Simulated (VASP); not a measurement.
# ZrB2 (P6/mmm) in VASP: notebook, part 2 of 2

VASP 6.6.1. The steps go on from the part before.

## (3) Relaxation of cell and atoms, PBE

This run uses another cell than the first one, of 10.28 Å³/atom, 1.020 times its volume.

Input file INCAR:

```
PREC = Accurate
ENCUT = 600
EDIFF = 1E-6
ISMEAR = 0
SIGMA = 0.05
LREAL = False
LASPH = True
NELM = 60
ALGO = Normal
ISIF = 3
LWAVE = False
LCHARG = False
GGA = PE
IBRION = 2
NSW = 80
EDIFFG = -0.01
```

Input file KPOINTS:

```
regular mesh
0
Gamma
  12 12 10
```

Input file POSCAR:

```
ZrB2
1.0
    3.2040056348      0.0000000000      0.0000000000
   -1.6020028174      2.7747502737      0.0000000000
    0.0000000000      0.0000000000      3.4691757518
Zr B
1 2
Direct
    0.0000000000      0.0000000000      0.0000000000
    0.3333333333      0.6666666667      0.5000000000
    0.6666666667      0.3333333333      0.5000000000
```

Potentials or basis: VASP PAW PBE potentials, release 64 (Zr_sv, B).

The run is started by

```sh
> cat potpaw_PBE.64/Zr_sv/POTCAR potpaw_PBE.64/B/POTCAR > POTCAR
> mpirun -np 1 vasp_std > vasp.out
```

Run time: 97 s. Hardware: 1 thread of AMD EPYC 9R45 (Zen 5), shared host; peak memory 0.18 GiB.

It converged, with:

| Quantity | Value |
| --- | --- |
| Free energy | -24.9815 eV |
| Relaxed volume | 10.29 Å³/atom |
| Relaxed cell | a = 3.171 Å, b = 3.171 Å, c = 3.544 Å, α = 90.00°, β = 90.00°, γ = 120.00° |
| Space group after relaxing (to 0.05 Å) | P6/mmm (No. 191) |
| Energy gained by relaxing | 7.1 meV/atom |
| Ionic steps | 5 |
| Pressure after relaxing | 0.0 GPa |
| Band gap on the k mesh | zero (band 9 reaches 11.03 eV, above the bottom of band 10 at 9.94 eV) |

The path:
```csv
step,energy change (eV),largest force (eV/Å),pressure (GPa),volume (Å³)
1,0.0000,0.0000,-0.16,30.84
2,-0.0210,0.0000,0.63,30.79
3,-0.0210,0.0000,0.61,30.79
4,-0.0210,0.0000,-0.71,30.96
5,-0.0212,0.0000,0.00,30.86
```

Final structure:
```cif
data_structure
_symmetry_space_group_name_H-M 'P 1'
_symmetry_Int_Tables_number 1
_cell_length_a 3.1711
_cell_length_b 3.1711
_cell_length_c 3.5442
_cell_angle_alpha 90.000
_cell_angle_beta 90.000
_cell_angle_gamma 120.000
_cell_volume 30.86
loop_
_atom_site_label
_atom_site_type_symbol
_atom_site_fract_x
_atom_site_fract_y
_atom_site_fract_z
_atom_site_occupancy
Zr1 Zr 0.00000 0.00000 0.00000 1
B1 B 0.33333 0.66667 0.50000 1
B2 B 0.66667 0.33333 0.50000 1
```

Levels at points of the mesh, in eV from the Fermi level:
| k point | band 5 | band 6 | band 7 | band 8 | band 9 | band 10 | band 11 | band 12 | band 13 |
| --- | --- | --- | --- | --- | --- | --- | --- | --- | --- |
| (0.00, 0.00, 0.00) | -12.82 | -2.71 | -2.71 | -2.69 | -2.48 | 3.28 | 3.28 | 4.03 | 4.03 |
| (0.50, 0.00, 0.00) | -9.05 | -8.62 | -4.00 | -3.15 | -2.77 | 2.11 | 2.19 | 4.81 | 4.86 |
| (0.00, 0.00, 0.50) | -10.82 | -7.06 | -1.06 | -1.06 | 0.25 | 0.25 | 0.67 | 0.67 | 1.67 |
| (0.50, 0.00, 0.50) | -10.01 | -7.11 | -4.69 | -4.22 | -2.12 | 3.58 | 3.97 | 5.17 | 6.06 |

## (4) Relaxation of shape and atoms at fixed volume, PBE (volume scaled by 1.020)

Input file INCAR:

```
SYSTEM = ZrB2
  PREC = Accurate
  ENCUT = 600
  EDIFF = 1E-6
  ISMEAR = 0
  SIGMA = 0.05
  LREAL = .FALSE.
  LASPH = .TRUE.
  NELM = 100
  ALGO = Normal
  ISIF = 4
  LWAVE = .FALSE.
  LCHARG = .FALSE.
  GGA = PE
  IBRION = 2
  NSW = 60
  EDIFFG = -0.01
```

Input file KPOINTS:

```
Automatic mesh
0
G
  12 12 10
  0 0 0
```

Input file POSCAR:

```
ZrB2
1.0
    3.1919584373      0.0000000000      0.0000000000
   -1.5959792186      2.7643170945      0.0000000000
    0.0000000000      0.0000000000      3.5662558189
Zr B
1 2
Direct
    0.0000000000      0.0000000000      0.0000000000
    0.3333333333      0.6666666667      0.5000000000
    0.6666666667      0.3333333333      0.5000000000
```

The run is started by

```sh
> cat potpaw_PBE.64/Zr_sv/POTCAR potpaw_PBE.64/B/POTCAR > POTCAR
> mpirun -np 1 vasp_std > vasp.out
```

Wall time 40 s (1 thread of AMD EPYC 9R45 (Zen 5), shared host); peak memory 0.17 GiB.

It converged, with:

```yaml
Free_energy: -24.9735 eV
Energy_gained_by_relaxing: 0.0 meV/atom
Ionic_steps: 2
Pressure_after_relaxing: -4.4 GPa
Band_gap_on_the_k_mesh: zero (band 9 reaches 10.79 eV, above the bottom of band 10 at 9.73 eV)
```

Final structure:
```
Zr B
1.0
     3.19010    0.00000    0.00000
    -1.59505    2.76271    0.00000
     0.00000    0.00000    3.57041
Zr B
1 2
Direct
  0.00000 0.00000 0.00000
  0.33333 0.66667 0.50000
  0.66667 0.33333 0.50000
```

Levels at points of the mesh, in eV from the Fermi level:
```
           k point  band 6  band 7  band 8  band 9  band 10  band 11  band 12  band 13
(0.00, 0.00, 0.00)   -2.66   -2.66   -2.65   -2.49     3.19     3.19     3.92     3.92
(0.50, 0.00, 0.00)   -8.60   -3.94   -3.13   -2.72     2.07     2.13     4.70     4.73
(0.00, 0.00, 0.50)   -7.00   -1.04   -1.04    0.25     0.25     0.66     0.66     1.61
(0.50, 0.00, 0.50)   -7.08   -4.61   -4.16   -2.15     3.47     3.87     5.04     5.87
```

Caveat: the cell differs from its parent crystal (volume scaled by 1.020).

## (5) Relaxation of shape and atoms at fixed volume, PBE (volume scaled by 1.040)

Input file INCAR:

```
PREC = Accurate
ENCUT = 600
EDIFF = 1E-6
ISMEAR = 0
SIGMA = 0.05
LREAL = False
LASPH = True
NELM = 100
ALGO = Normal
ISIF = 4
LWAVE = False
LCHARG = False
GGA = PE
IBRION = 2
NSW = 60
EDIFFG = -0.01
```

Input file KPOINTS:

```
regular mesh
0
Gamma
  12 12 10
```

Input file POSCAR:

```
ZrB2
1.0
    3.2109396913      0.0000000000      0.0000000000
   -1.6054698456      2.7807553427      0.0000000000
    0.0000000000      0.0000000000      3.5933193747
Zr B
1 2
Direct
    0.0000000000      0.0000000000      0.0000000000
    0.3333333333      0.6666666667      0.5000000000
    0.6666666667      0.3333333333      0.5000000000
```

The run is started by

```sh
> cat potpaw_PBE.64/Zr_sv/POTCAR potpaw_PBE.64/B/POTCAR > POTCAR
> mpirun -np 1 vasp_std > vasp.out
```

Run time: 42 s. Hardware: 1 thread of AMD EPYC 9R45 (Zen 5), shared host; peak memory 0.17 GiB.

Results (log left out):

```yaml
Free_energy: -24.9488 eV
Energy_gained_by_relaxing: 0.0 meV/atom
Ionic_steps: 2
Pressure_after_relaxing: -8.5 GPa
Band_gap_on_the_k_mesh: zero (band 9 reaches 10.57 eV, above the bottom of band 10 at 9.52 eV)
```

Final structure:
```cif
data_structure
_symmetry_space_group_name_H-M 'P 1'
_symmetry_Int_Tables_number 1
_cell_length_a 3.2092
_cell_length_b 3.2092
_cell_length_c 3.5971
_cell_angle_alpha 90.000
_cell_angle_beta 90.000
_cell_angle_gamma 120.000
_cell_volume 32.08
loop_
_atom_site_label
_atom_site_type_symbol
_atom_site_fract_x
_atom_site_fract_y
_atom_site_fract_z
_atom_site_occupancy
Zr1 Zr 0.00000 0.00000 0.00000 1
B1 B 0.33333 0.66667 0.50000 1
B2 B 0.66667 0.33333 0.50000 1
```

Levels at points of the mesh, in eV from the Fermi level:
```csv
k point,band 6,band 7,band 8,band 9,band 10,band 11,band 12,band 13
"(0.00, 0.00, 0.00)",-2.61,-2.61,-2.61,-2.51,3.11,3.11,3.82,3.82
"(0.50, 0.00, 0.00)",-8.58,-3.88,-3.10,-2.66,2.03,2.08,4.59,4.60
"(0.00, 0.00, 0.50)",-6.95,-1.03,-1.03,0.26,0.26,0.64,0.64,1.54
"(0.50, 0.00, 0.50)",-7.06,-4.54,-4.09,-2.19,3.36,3.78,4.92,5.68
```

Caveat: the cell differs from its parent crystal (volume scaled by 1.040).

## (6) Relaxation of shape and atoms at fixed volume, PBE (volume scaled by 1.070)

Input file INCAR:

```
SYSTEM = ZrB2
PREC = Accurate
ENCUT = 600
EDIFF = 1E-7
ISMEAR = 0
SIGMA = 0.05
LREAL = .FALSE.
LASPH = .TRUE.
NELM = 60
ALGO = Normal
ISIF = 4
LWAVE = .FALSE.
LCHARG = .FALSE.
GGA = PE
IBRION = 2
NSW = 60
EDIFFG = -0.01
```

Input file KPOINTS:

```
Automatic mesh
0
G
  12 12 10
  0 0 0
```

Input file POSCAR:

```
ZrB2
1.0
    3.2398881479      0.0000000000      0.0000000000
   -1.6199440739      2.8058254415      0.0000000000
    0.0000000000      0.0000000000      3.6312029322
Zr B
1 2
Direct
    0.0000000000      0.0000000000      0.0000000000
    0.3333333333      0.6666666667      0.5000000000
    0.6666666667      0.3333333333      0.5000000000
```

Potentials or basis: VASP PAW PBE potentials, release 64 (Zr_sv, B).

The run is started by

```sh
> cat potpaw_PBE.64/Zr_sv/POTCAR potpaw_PBE.64/B/POTCAR > POTCAR
> mpirun -np 1 vasp_std > vasp.out
```

OUTCAR:

```text
SYSTEM = ZrB2
   PREC = Accurate
   ENCUT = 600
   EDIFF = 1E-7
   ISMEAR = 0
   LREAL = .FALSE.
   LASPH = .TRUE.
   NELM = 60
   ISIF = 4
   GGA = PE
   IBRION = 2
   NSW = 60
   EDIFFG = -0.01

 ion  position               nearest neighbor table
   1  0.000  0.000  0.000-   2 2.61   3 2.61   2 2.61   3 2.61   2 2.61   2 2.61   3 2.61   3 2.61
                             3 2.61   3 2.61   2 2.61   2 2.61
   2  0.333  0.667  0.500-   3 1.87   3 1.87   3 1.87   1 2.61   1 2.61   1 2.61   1 2.61   1 2.61
[... 635 lines left out ...]
  Direction    XX          YY          ZZ          XY          YZ          ZX
  --------------------------------------------------------------------------------------
  -------------------------------------------------------------------------------------
  Total       -2.8861575     -2.8861575     -2.8751596     -0.0000000     -0.0000000      0.0000000
  in kB     -140.0842852   -140.0842852   -139.5504862     -0.0000000     -0.0000000      0.0000000
  external PRESSURE =    -139.9063522 kB  Pullay stress =       0.0000000 kB

 VOLUME and BASIS-vectors are now :
 -----------------------------------------------------------------------------
  energy-cutoff  :      600.00
  volume of cell :       33.01
      direct lattice vectors                 reciprocal lattice vectors
     3.237318341 -0.000000000  0.000000000     0.308897641  0.178342136  0.000000000
    -1.618659171  2.803599924  0.000000000     0.000000000  0.356684273  0.000000000
     0.000000000 -0.000000000  3.636970171    -0.000000000 -0.000000000  0.274954138

 POSITION                                       TOTAL-FORCE (eV/Angst)
 -----------------------------------------------------------------------------------
      0.00000     -0.00000      0.00000        -0.000000     -0.000000     -0.000000
     -0.00000      1.86907      1.81849        -0.000000     -0.000000     -0.000000
      1.61866      0.93453      1.81849         0.000000      0.000000      0.000000
 -----------------------------------------------------------------------------------
    total drift:                               -0.000000      0.000000      0.000000

  FREE ENERGIE OF THE ION-ELECTRON SYSTEM (eV)
  ---------------------------------------------------
  free  energy   TOTEN  =       -24.8838777426 eV

  energy  without entropy=      -24.8832906749  energy(sigma->0) =      -24.88358421

 reached required accuracy - stopping structural energy minimisation
```

Run time: 50 s. Hardware: 1 thread of AMD EPYC 9R45 (Zen 5), shared host; peak memory 0.18 GiB.

What came out:

- Free energy: -24.8839 eV
- Energy gained by relaxing: 0.0 meV/atom
- Ionic steps: 2
- Pressure after relaxing: -14.0 GPa
- Band gap on the k mesh: zero (band 9 reaches 10.27 eV, above the bottom of band 10 at 9.22 eV)

Step by step:
```tsv
step	energy change (eV)	largest force (eV/Å)	pressure (GPa)	volume (Å³)
1	0.0000	0.0000	-14.03	33.01
2	-0.0001	0.0000	-13.99	33.01
```

Final structure:
```
Zr B
1.0
     3.23732    0.00000    0.00000
    -1.61866    2.80360    0.00000
     0.00000    0.00000    3.63697
Zr B
1 2
Cartesian
  0.0000 0.0000 0.0000
  0.0000 1.8691 1.8185
  1.6187 0.9345 1.8185
```

Caveat: the cell differs from its parent crystal (volume scaled by 1.070).

## (7) Summary

| task | cell | gap on the mesh (eV) | pressure (GPa) |
| --- | --- | --- | --- |
| relaxation of shape and atoms at fixed volume | relaxed from a = 3.150, b = 3.150, c = 3.519 Å, angles 90.0, 90.0, 120.0°, 3 atoms | none | 5.1 |
| relaxation of cell and atoms | relaxed from a = 3.204, b = 3.204, c = 3.469 Å, angles 90.0, 90.0, 120.0°, 3 atoms | none | 0.0 |
| relaxation of shape and atoms at fixed volume | relaxed from a = 3.192, b = 3.192, c = 3.566 Å, angles 90.0, 90.0, 120.0°, 3 atoms | none | -4.4 |
| relaxation of shape and atoms at fixed volume | relaxed from a = 3.211, b = 3.211, c = 3.593 Å, angles 90.0, 90.0, 120.0°, 3 atoms | none | -8.5 |
| relaxation of shape and atoms at fixed volume | relaxed from a = 3.240, b = 3.240, c = 3.631 Å, angles 90.0, 90.0, 120.0°, 3 atoms | none | -14.0 |

Alike in all rows: level PBE; potentials or basis VASP PAW PBE potentials, release 64 (Zr_sv, B); no spin polarisation; k mesh 12 × 12 × 10; cutoff (eV) 600; smearing gaussian 0.05 eV.

Total energies depend on the potentials used, so only differences within one code and one set of settings carry meaning.
